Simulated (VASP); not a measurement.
# Pt (Cmcm) in VASP: further runs

The runs below take Pt through single point, relaxation of cell and atoms, with r2SCAN.

Program: VASP 6.6.1. These are calculated values, not measurements. Logs are shortened: lines on timing, memory, paths and dates and some standing lists are left out, and cuts for length are marked.

## 1. The cell of the first run

Symmetry: Cmcm, No. 63, orthorhombic system. The conventional cell has a = 2.748 Å, b = 4.761 Å, c = 4.715 Å, α = 90.00°, β = 90.00°, γ = 90.00°. Pt (site symmetry m2m) has 12 Pt at 2.75 to 2.85 Å within 3.6 Å.

This isn't the form of Pt at room conditions, which is fcc.

## 2. Single point, r2SCAN

Contents of POSCAR:

```
Pt
1.0
    1.3741267744     -2.3806834328      0.0000000000
    1.3741267744      2.3806834328      0.0000000000
    0.0000000000      0.0000000000      4.7154834671
Pt
2
Direct
    0.6644857428      0.3355142572      0.2500000000
    0.3355142572      0.6644857428      0.7500000000
```

Contents of INCAR.step1:

```
SYSTEM = Pt
  ALGO = Normal
  EDIFF = 1E-4
  ENCUT = 520
  GGA = PE
  ISMEAR = 0
  LASPH = .TRUE.
  LCHARG = .FALSE.
  LREAL = .FALSE.
  LWAVE = .TRUE.
  NBANDS = 17
  NELM = 60
  PREC = Accurate
  SIGMA = 0.1
```

Contents of INCAR.step2:

```
SYSTEM = Pt
  ALGO = Normal
  EDIFF = 1E-7
  ENCUT = 520
  ISIF = 2
  ISMEAR = 0
  ISTART = 1
  LASPH = .TRUE.
  LCHARG = .FALSE.
  LMIXTAU = .TRUE.
  LREAL = .FALSE.
  LWAVE = .FALSE.
  METAGGA = R2SCAN
  NBANDS = 17
  NELM = 60
  PREC = Accurate
  SIGMA = 0.1
```

Contents of KPOINTS:

```
k-points
0
G
  8 8 4
  0 0 0
```

Potentials or basis: VASP PAW PBE potentials, release 64 (Pt).

Run with:

```console
$ cat potpaw_PBE.64/Pt/POTCAR > POTCAR
$ cp INCAR.step1 INCAR
$ mpirun -np 1 vasp_std > vasp.out
$ cp INCAR.step2 INCAR
$ mpirun -np 1 vasp_std > vasp.out
```

OUTCAR:

```text
SYSTEM = Pt
   EDIFF = 1E-7
   ENCUT = 520
   ISIF = 2
   ISMEAR = 0
   ISTART = 1
   LASPH = .TRUE.
   LREAL = .FALSE.
   METAGGA = R2SCAN
   NELM = 60
   PREC = Accurate

 ion  position               nearest neighbor table
   1  0.664  0.336  0.250-   2 2.83   2 2.83   2 2.85   2 2.85   2 2.85   2 2.85
   2  0.336  0.664  0.750-   1 2.83   1 2.83   1 2.85   1 2.85   1 2.85   1 2.85

  LATTYP: Found a base centered orthorhombic cell.
 ALAT       =     2.7482535488
 B/A-ratio  =     1.7325064013
 C/A-ratio  =     1.7158109262

  Lattice vectors:

 A1 = (   1.3741267744,  -2.3806834328,   0.0000000000)
 A2 = (   1.3741267744,   2.3806834328,   0.0000000000)
 A3 = (   0.0000000000,   0.0000000000,   4.7154834671)

Analysis of symmetry for initial positions (statically):
=====================================================================
 Subroutine PRICEL returns:
 Original cell was already a primitive cell.

 Routine SETGRP: Setting up the symmetry group for a
 base centered orthorhombic supercell.

 Subroutine GETGRP returns: Found  8 space group operations
 (whereof  4 operations were pure point group operations)
 out of a pool of  8 trial point group operations.

The static configuration has the point symmetry C_2h.
 The point group associated with its full space group is D_2h.

Analysis of symmetry for dynamics (positions and initial velocities):
=====================================================================
 Subroutine PRICEL returns:
 Original cell was already a primitive cell.

 Routine SETGRP: Setting up the symmetry group for a
 base centered orthorhombic supercell.

 Subroutine GETGRP returns: Found  8 space group operations
 (whereof  4 operations were pure point group operations)
 out of a pool of  8 trial point group operations.

The dynamic configuration has the point symmetry C_2h.
 The point group associated with its full space group is D_2h.

 Subroutine INISYM returns: Found  8 space group operations
 (whereof  4 operations are pure point group operations),
 and found     1 'primitive' translations

----------------------------------------------------------------------------------------

                                     Primitive cell

  volume of cell :      30.8521

  direct lattice vectors                    reciprocal lattice vectors
     1.374126774 -2.380683433  0.000000000     0.363867446 -0.210023724  0.000000000
     1.374126774  2.380683433  0.000000000     0.363867446  0.210023724  0.000000000
     0.000000000  0.000000000  4.715483467     0.000000000  0.000000000  0.212067332

  length of vectors
     2.748795736  2.748795736  4.715483467     0.420130317  0.420130317  0.212067332

  position of ions in fractional coordinates (direct lattice)
     0.664485743  0.335514257  0.250000000
     0.335514257  0.664485743  0.750000000

  ion indices of the primitive-cell ions
   primitive index   ion index
                 1           1
                 2           2

----------------------------------------------------------------------------------------

 KPOINTS: k-points

Automatic generation of k-mesh.
 Grid dimensions read from file:
 generate k-points for:    8    8    4

 Generating k-lattice:

  Cartesian coordinates                     Fractional coordinates (reciprocal lattice)
     0.045483431 -0.026252965  0.000000000     0.125000000  0.000000000  0.000000000
     0.045483431  0.026252965  0.000000000     0.000000000  0.125000000  0.000000000
     0.000000000  0.000000000  0.053016833     0.000000000  0.000000000  0.250000000

  Length of vectors
     0.052516290  0.052516290  0.053016833

  Shift w.r.t. Gamma in fractional coordinates (k-lattice)
     0.000000000  0.000000000  0.000000000

 Subroutine IBZKPT returns following result:
 ===========================================

 Found     63 irreducible k-points:

 Following reciprocal coordinates:
            Coordinates               Weight
  0.000000  0.000000  0.000000      1.000000
  0.125000  0.000000  0.000000      4.000000
  0.250000  0.000000  0.000000      4.000000
  0.375000 -0.000000  0.000000      4.000000
  0.500000  0.000000  0.000000      2.000000
  0.125000  0.125000  0.000000      2.000000
[... 16 lines left out ...]
  0.125000  0.000000  0.250000      8.000000
  0.250000  0.000000  0.250000      8.000000
 [... further k-points ...]
   k-points           NKPTS =     63   k-points in BZ     NKDIM =     63   number of bands    NBANDS=     17
   number of dos      NEDOS =    301   number of ions     NIONS =      2
   total plane-waves  NPLWV =  14400
   dimension x,y,z NGX =    20 NGY =   20 NGZ =   36
   dimension x,y,z NGXF=    40 NGYF=   40 NGZF=   72
   ions per type =               2
   NGX,Y,Z   is equivalent  to a cutoff of  12.10, 12.10, 12.69 a.u.
   NGXF,Y,Z  is equivalent  to a cutoff of  24.19, 24.19, 25.38 a.u.
 SYSTEM =  Pt
   PREC   = accura    normal or accurate (medium, high low for compatibility)
   ISTART =      1    job   : 0-new  1-cont  2-samecut
   ICHARG =      0    charge: 1-file 2-atom 10-const
   ISPIN  =      1    spin polarized calculation?
   LNONCOLLINEAR =      F non collinear calculations
   LSORBIT =      F    spin-orbit coupling
   LASPH  =      T    aspherical Exc in radial PAW
   ENCUT  =  520.0 eV  38.22 Ry    6.18 a.u.   5.11  5.11  8.77*2*pi/ulx,y,z
   NELM   =     60;   NELMIN=  2; NELMDL=  0     # of ELM steps
   EDIFF  = 0.1E-06   stopping-criterion for ELM
   LREAL  =      F    real-space projection
   EDIFFG = 0.1E-05   stopping-criterion for IOM
   NSW    =      0    number of steps for IOM
   IBRION =     -1    ionic relax: 0-MD 1-quasi-New 2-CG
   NFREE  =      0    steps in history (QN), initial steepest desc. (CG)
   ISIF   =      2    stress and relaxation
   ISYM   =      2    0-nonsym 1-usesym 2-fastsym
   POTIM  = 0.5000    time-step for ionic-motion
   TEBEG  =    0.0;   TEEND  =   0.0 temperature during run
   PSTRESS=    0.0 pullay stress
   NELECT =      20.0000    total number of electrons
   NUPDOWN=      -1.0000    fix difference up-down
   EMIN   =  10.00;   EMAX   =-10.00  energy-range for DOS
   EFERMI =   0.00;   METHOD = LEGACY
   ISMEAR =     0;   SIGMA  =   0.10  broadening in eV -4-tet -1-fermi 0-gaus
   EFERMI_NEDOS =   21; number of points for ismear=-14 and -15
   IALGO  =     38    algorithm
   IMIX   =      4    mixing-type and parameters
     AMIX     =   0.40;   BMIX     =  1.00
     AMIX_MAG =   1.60;   BMIX_MAG =  1.00
  volume/ion in A,a.u.               =      15.43       104.10
  Fermi-wavevector in a.u.,A,eV,Ry     =   1.416848  2.677455 27.313129  2.007458
  Thomas-Fermi vector in A             =   2.538140
   LORBIT       =      0    0 simple, 1 ext, 2 COOP (PROOUT), +10 PAW based schemes
   METAGGA = R2SCAN    functional components
   LHFCALC =     F    Hartree Fock is set to
   AEXX    =    0.0000 exact exchange contribution
   IVDW    =     0    specifies the selected vdW correction
   LEPSILON=     F    determine dielectric tensor
   LRPA    =     F    only Hartree local field effects (RPA)
 non-spin polarized calculation
 Gauss-broadening in eV      SIGMA  =   0.10
  energy-cutoff  :      520.00
  volume of cell :       30.85
 maximum number of plane-waves:       845
   NGX = 11   NGY = 11   NGZ = 17

 number of electron      19.9999999 magnetization

 Free energy of the ion-electron system (eV)
  ---------------------------------------------------
  ext. energy  EPLUGINS =         0.00000000
  ---------------------------------------------------
  free energy    TOTEN  =      -102.83975071 eV

  energy without entropy =     -102.81962668  energy(sigma->0) =     -102.82968870

 E-fermi :  10.5199     XC(G=0): -14.4685

 val. band max:       10.5140822884   @ k =   0.2500   0.1250   0.0000
 cond. band min:      10.5225786388   @ k =  -0.3750   0.1250   0.0000
 fundamental gap:      0.0084963504
 Fermi energy:        10.5199005281

 k-point     1 :       0.0000    0.0000    0.0000
  band No.  band energies     occupation
      1       0.3522      2.00000
      2       3.0872      2.00000
      3       6.4319      2.00000
      4       6.8925      2.00000
      5       6.9143      2.00000
      6       7.3018      2.00000
[... 9 lines left out ...]
     16      28.8218      0.00000
     17      32.6338      0.00000

 k-point     2 :       0.1250    0.0000    0.0000
  band No.  band energies     occupation
      1       0.9366      2.00000
      2       3.6002      2.00000
      3       6.2450      2.00000
      4       6.9457      2.00000
      5       7.1635      2.00000
      6       7.3516      2.00000
[... 9 lines left out ...]
     16      29.0689      0.00000
     17      30.4778      0.00000

 k-point     3 :       0.2500    0.0000    0.0000
  band No.  band energies     occupation
      1       2.4022      2.00000
      2       4.3390      2.00000
      3       5.9352      2.00000
      4       6.1808      2.00000
      5       6.5392      2.00000
      6       7.6787      2.00000
[... 9 lines left out ...]
     16      27.7065      0.00000
     17      29.9789      0.00000

 k-point     4 :       0.3750   -0.0000    0.0000
  band No.  band energies     occupation
      1       3.5692      2.00000
      2       4.0139      2.00000
      3       4.8423      2.00000
      4       6.7708      2.00000
      5       7.2117      2.00000
      6       7.2556      2.00000
[... 9 lines left out ...]
     16      24.9727      0.00000
     17      25.8025      0.00000
[... 343 lines left out ...]
      1       0.9133      2.00000
      2       2.9985      2.00000
      3       6.3031      2.00000
      4       6.8267      2.00000
      5       6.8387      2.00000
      6       7.1391      2.00000
[... 9 lines left out ...]
     16      28.1954      0.00000
     17      31.5473      0.00000

 k-point    23 :       0.1250    0.0000    0.2500
  band No.  band energies     occupation
      1       1.4797      2.00000
      2       3.5505      2.00000
      3       6.3051      2.00000
      4       6.5468      2.00000
      5       6.5875      2.00000
      6       7.2307      2.00000
[... 9 lines left out ...]
     16      28.5719      0.00000
     17      29.8097      0.00000

 k-point    24 :       0.2500    0.0000    0.2500
  band No.  band energies     occupation
      1       2.7918      2.00000
      2       4.4148      2.00000
      3       5.5374      2.00000
      4       6.1479      2.00000
      5       6.4076      2.00000
      6       7.4309      2.00000
[... 9 lines left out ...]
     16      28.1477      0.00000
     17      28.4738      0.00000

 [... further k-points ...]

------------------------ aborting loop because EDIFF is reached ----------------------------------------

  FORCE on cell =-STRESS in cart. coord.  units (eV):
  Direction    XX          YY          ZZ          XY          YZ          ZX
  --------------------------------------------------------------------------------------
  -------------------------------------------------------------------------------------
  Total        0.0962297      0.1005892      0.0407546      0.0000000      0.0000000      0.0000000
  in kB        4.9972965      5.2236863      2.1164256      0.0000000      0.0000000      0.0000000
  external PRESSURE =       4.1124695 kB  Pullay stress =       0.0000000 kB

 VOLUME and BASIS-vectors are now :
 -----------------------------------------------------------------------------
  energy-cutoff  :      520.00
  volume of cell :       30.85
      direct lattice vectors                 reciprocal lattice vectors
     1.374126774 -2.380683433  0.000000000     0.363867446 -0.210023724  0.000000000
     1.374126774  2.380683433  0.000000000     0.363867446  0.210023724  0.000000000
     0.000000000  0.000000000  4.715483467     0.000000000  0.000000000  0.212067332

 POSITION                                       TOTAL-FORCE (eV/Angst)
 -----------------------------------------------------------------------------------
      1.37413     -0.78318      1.17887         0.000000      0.003916      0.000000
      1.37413      0.78318      3.53661         0.000000     -0.003916      0.000000
 -----------------------------------------------------------------------------------
    total drift:                               -0.000000     -0.000000      0.000000

  FREE ENERGIE OF THE ION-ELECTRON SYSTEM (eV)
  ---------------------------------------------------
  free  energy   TOTEN  =      -102.8397507108 eV

  energy  without entropy=     -102.8196266794  energy(sigma->0) =     -102.82968870
```

Wall time 58 s (1 thread of Intel Xeon Platinum 8559C (Emerald Rapids), shared host); peak memory 0.16 GiB.

What came out:

```yaml
Free_energy: -102.8398 eV
Pressure: 0.4 GPa
Largest_force: 0.004 eV/Å
Band_gap_on_the_k_mesh: zero (bands 10 and 11 overlap by 1.41 eV)
```

Forces in eV/Å, atoms in the order of the input:
```
Pt   0.000  0.004  0.000
Pt   0.000 -0.004  0.000
```

Caveat: the PAW data sets were made with another functional, which shifts forces and pressure a little; spin-orbit coupling is left out, which moves the levels of the heavy elements.

## 3. Single point, r2SCAN

This run uses another cell than the first one, of 17.59 Å³/atom.

Contents of POSCAR:

```
Pt
1.0
    1.4199310067     -2.5507036531      0.0000000000
    1.4199310067      2.5507036531      0.0000000000
    0.0000000000      0.0000000000      4.8568390303
Pt
2
Direct
    0.6641465040      0.3358534960      0.2500000000
    0.3358534960      0.6641465040      0.7500000000
```

Contents of INCAR.step1:

```
SYSTEM = Pt
PREC = Accurate
ENCUT = 520
ISMEAR = 0
SIGMA = 0.1
LREAL = .FALSE.
LASPH = .TRUE.
NELM = 60
NBANDS = 17
GGA = PE
ALGO = Normal
EDIFF = 1E-4
LWAVE = .TRUE.
LCHARG = .FALSE.
```

Contents of INCAR.step2:

```
SYSTEM = Pt
PREC = Accurate
ENCUT = 520
EDIFF = 1E-6
ISMEAR = 0
SIGMA = 0.1
LREAL = .FALSE.
LASPH = .TRUE.
NELM = 60
ALGO = Normal
ISIF = 2
LWAVE = .FALSE.
LCHARG = .TRUE.
METAGGA = R2SCAN
LMIXTAU = .TRUE.
LELF = .TRUE.
LVHAR = .TRUE.
NBANDS = 17
ISTART = 1
```

Contents of KPOINTS:

```
regular mesh
0
G
  8 8 4
  0 0 0
```

Potentials or basis: VASP PAW PBE potentials, release 64 (Pt).

Run with:

```console
$ cat potpaw_PBE.64/Pt/POTCAR > POTCAR
$ cp INCAR.step1 INCAR
$ mpirun -np 1 vasp_std > vasp.out
$ cp INCAR.step2 INCAR
$ mpirun -np 1 vasp_std > vasp.out
```

Wall time 56 s (1 thread of Intel Xeon Platinum 8559C (Emerald Rapids), shared host); peak memory 0.17 GiB.

The run converged. Its results:

| Property | Result |
| --- | --- |
| Free energy | -102.4476 eV |
| Pressure | -24.2 GPa |
| Largest force | 0.007 eV/Å |
| Band gap on the k mesh | zero (bands 10 and 11 overlap by 1.02 eV) |

Forces in eV/Å, atoms in the order of the input:
```
Pt   0.000  0.007  0.000
Pt   0.000 -0.007  0.000
```

Stress tensor (GPa, compression positive):
```
-23.43   0.00   0.00
  0.00 -27.50   0.00
  0.00   0.00 -21.53
```

Levels at points of the mesh, in eV from the Fermi level:
| k point | band 6 | band 7 | band 8 | band 9 | band 10 | band 11 | band 12 | band 13 | band 14 | band 15 |
| --- | --- | --- | --- | --- | --- | --- | --- | --- | --- | --- |
| (0.00, 0.00, 0.00) | -2.63 | -2.32 | -1.86 | -1.65 | -0.21 | -0.21 | 0.21 | 4.69 | 15.96 | 17.12 |
| (0.50, 0.00, 0.00) | -2.30 | -2.06 | 0.03 | 0.16 | 0.35 | 2.29 | 3.63 | 7.46 | 9.07 | 9.38 |
| (0.50, 0.50, 0.00) | -2.55 | -2.27 | 0.07 | 0.10 | 0.30 | 2.12 | 3.21 | 7.16 | 8.90 | 8.94 |
| (0.00, 0.00, 0.50) | -3.16 | -2.71 | -2.71 | -0.81 | -0.81 | -0.65 | -0.65 | 12.52 | 12.52 | 16.27 |
| (0.50, 0.00, 0.50) | -1.70 | -0.59 | -0.59 | 0.29 | 0.29 | 2.09 | 2.09 | 6.09 | 6.09 | 14.98 |
| (0.50, 0.50, 0.50) | -1.50 | -0.55 | -0.55 | 0.20 | 0.20 | 1.75 | 1.75 | 5.66 | 5.66 | 14.58 |

Caveat: the cell stands under tension; the PAW data sets were made with another functional, which shifts forces and pressure a little; spin-orbit coupling is left out, which moves the levels of the heavy elements.

## 4. Relaxation of cell and atoms, r2SCAN

This run uses another cell than the first one, of 17.59 Å³/atom.

POSCAR is that of step 3.

Contents of INCAR.step1:

```
PREC     = Accurate       # precision mode
ENCUT    = 600            # plane-wave cutoff, eV
ISMEAR   = 0              # smearing method
SIGMA    = 0.1            # smearing width, eV
LREAL    = False          # projectors in reciprocal space
LASPH    = True           # aspherical terms in the spheres
NELM     = 80             # most SCF steps
GGA      = PE             # functional
ALGO     = Normal         # electronic algorithm
EDIFF    = 1E-4           # SCF threshold, eV
LWAVE    = True           # write WAVECAR
LCHARG   = False          # write CHGCAR
```

Contents of INCAR.step2:

```
PREC     = Accurate       # precision mode
ENCUT    = 600            # plane-wave cutoff, eV
EDIFF    = 1E-7           # SCF threshold, eV
ISMEAR   = 0              # smearing method
SIGMA    = 0.1            # smearing width, eV
LREAL    = False          # projectors in reciprocal space
LASPH    = True           # aspherical terms in the spheres
NELM     = 80             # most SCF steps
ALGO     = Normal         # electronic algorithm
ISIF     = 3              # what is computed and relaxed
LWAVE    = False          # write WAVECAR
LCHARG   = False          # write CHGCAR
METAGGA  = R2SCAN         # meta-GGA
LMIXTAU  = True         
IBRION   = 2              # ionic algorithm
NSW      = 80             # ionic steps
EDIFFG   = -0.05          # ionic threshold
ISTART   = 1
```

Contents of KPOINTS:

```
regular mesh
0
Gamma
  8 8 4
```

Run with:

```console
$ cat potpaw_PBE.64/Pt/POTCAR > POTCAR
$ cp INCAR.step1 INCAR
$ mpirun -np 1 vasp_std > vasp.out
$ cp INCAR.step2 INCAR
$ mpirun -np 1 vasp_std > vasp.out
```

Run time: 6.2 min. Hardware: 1 thread of Intel Xeon Platinum 8559C (Emerald Rapids), shared host; peak memory 0.23 GiB.

Results (log left out):

- Free energy: -102.8381 eV
- Relaxed volume: 15.46 Å³/atom
- Relaxed cell: a = 2.754 Å, b = 2.754 Å, c = 4.707 Å, α = 90.00°, β = 90.00°, γ = 119.98°
- Space group after relaxing (to 0.1 Å): P6_3/mmc (No. 194)
- Pressure after relaxing: -0.2 GPa
- Band gap on the k mesh: zero (bands 10 and 11 overlap by 1.40 eV)

Forces on the atoms (eV/Å):
```
Pt   0.000  0.003  0.000
Pt   0.000 -0.003  0.000
```

Stress tensor (GPa, compression positive):
```
-0.45  0.00  0.00
 0.00 -0.23  0.00
 0.00  0.00  0.22
```

Final structure:
```
Pt
1.0
     1.37725   -2.38459    0.00000
     1.37725    2.38459    0.00000
     0.00000    0.00000    4.70677
Pt
2
Direct
  0.66390 0.33610 0.25000
  0.33610 0.66390 0.75000
```

Levels at points of the mesh, in eV from the Fermi level:
```
           k point  band 8  band 9  band 10  band 11  band 12  band 13
(0.00, 0.00, 0.00)   -2.10   -1.99    -0.49    -0.31    -0.20     5.33
(0.50, 0.00, 0.00)    0.05    0.30     0.52     2.46     4.06     7.84
(0.50, 0.50, 0.00)    0.03    0.28     0.54     2.55     3.97     7.98
(0.00, 0.00, 0.50)   -3.61   -0.89    -0.89    -0.86    -0.86    13.11
(0.50, 0.00, 0.50)   -0.88    0.43     0.43     1.93     1.93     6.93
(0.50, 0.50, 0.50)   -0.74    0.43     0.43     1.82     1.82     7.03
```

Caveat: the PAW data sets were made with another functional, which shifts forces and pressure a little; spin-orbit coupling is left out, which moves the levels of the heavy elements.

## 5. Overview

```csv
task,cell,cutoff (eV),gap on the mesh (eV),pressure (GPa)
single point,"a = 2.749, b = 2.749, c = 4.715 Å, angles 90.0, 90.0, 120.0°, 2 atoms",520,none,0.4
single point,"a = 2.919, b = 2.919, c = 4.857 Å, angles 90.0, 90.0, 121.8°, 2 atoms",520,none,-24.2
relaxation of cell and atoms,"relaxed from a = 2.919, b = 2.919, c = 4.857 Å, angles 90.0, 90.0, 121.8°, 2 atoms",600,none,-0.2
```

Alike in all rows: level r2SCAN; potentials or basis VASP PAW PBE potentials, release 64 (Pt); no spin polarisation; k mesh 8 × 8 × 4; smearing gaussian 0.1 eV.

Caveats: the PAW data sets were made with another functional, which shifts forces and pressure a little; spin-orbit coupling is left out, which moves the levels of the heavy elements; the cell stands under tension (at least some runs).

Total energies depend on the potentials used, so only differences within one code and one set of settings carry meaning.
